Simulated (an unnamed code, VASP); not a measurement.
One calculation of CaF2, two programs

File INCAR:

```
ALGO = Normal ; EDIFF = 1E-8
ENCUT = 520 ; GGA = PS
GGA_COMPAT = False ; ISIF = 2
ISMEAR = -1 ; LASPH = True
LCHARG = False ; LEFG = True
LREAL = False ; LWAVE = False
NBANDS = 19 ; NELM = 120
PREC = Accurate ; SIGMA = 0.02
```

Contents of KPOINTS:

```
k-points
0
Gamma
  8 8 8
```

The input POSCAR:

```
CaF2
1.0
    0.0000000000      2.7221153164      2.7221153164
    2.7221153164      0.0000000000      2.7221153164
    2.7221153164      2.7221153164      0.0000000000
Ca F
1 2
Direct
    0.0000000000      0.0000000000      0.0000000000
    0.2500000000      0.2500000000      0.2500000000
    0.7500000000      0.7500000000      0.7500000000
```

Input for the unnamed code:

```yaml
crystal:
  lattice:
    - [0.0, 2.7221153164, 2.7221153164]
    - [2.7221153164, 0.0, 2.7221153164]
    - [2.7221153164, 2.7221153164, 0.0]
  atoms:
    - { symbol: Ca, position: [0.0, 0.0, 0.0] }
    - { symbol: F, position: [0.25, 0.25, 0.25] }
    - { symbol: F, position: [0.75, 0.75, 0.75] }
kpoints:
  mp_grid: { grid: [8, 8, 8] }
scf:
  occupations: { method: fermi_dirac, width: 0.02 }
hamiltonian:
  xc: pbesol
  pseudopotentials: { kind: all_electron, datasets: crystal }
output:
  forces: true
  stress: true
  eigenvalues: true
  efg: { contact_densities: true }
```

Change from the starting cell: volume scaled by 0.99, crystal datasets.

Alike in both runs: task electric field gradients; functional PBEsol; k mesh 8 × 8 × 8; occupations fermi-dirac, width 0.02 eV; no spin polarisation.

|  | VASP | unnamed code |
| --- | --- | --- |
| version | VASP 6.6.1 | unnamed code |
| potentials or method | VASP PAW PBE potentials, release 64 (Ca_sv, F), cutoff 520 eV | all-electron PAW with datasets made for the crystal, scalar-relativistic |

|  | VASP | unnamed code | unnamed code less VASP |
| --- | --- | --- | --- |
| gap on the k mesh at the Fermi level (eV) | 7.15 | 7.16 | +0.013 |
| pressure (GPa) | -0.8 | -1.1 | -0.27 |

VASP's potentials were made for PBE, not for PBEsol. The unnamed code ran all-electron here, and VASP with PAW potentials.

Time and hardware:

|  | unnamed code | VASP |
| --- | --- | --- |
| wall time | 3.8 s | not given |
| run on | 1 thread | 1 core |
| processor | Arm Neoverse V1 | AMD EPYC 9R45 (Zen 5) |
| launch command | `dft run input.yaml --threads 1 --pin off --max-ram 6144MiB --backend cpu --events-out ev --progress --plain --runs-dir out` | `mpirun -np 1 vasp_std > vasp.out` |

Each time is that of a single run on a host shared with other jobs, which can slow it. A time includes anything else that the run computed. The unnamed code was a development build.
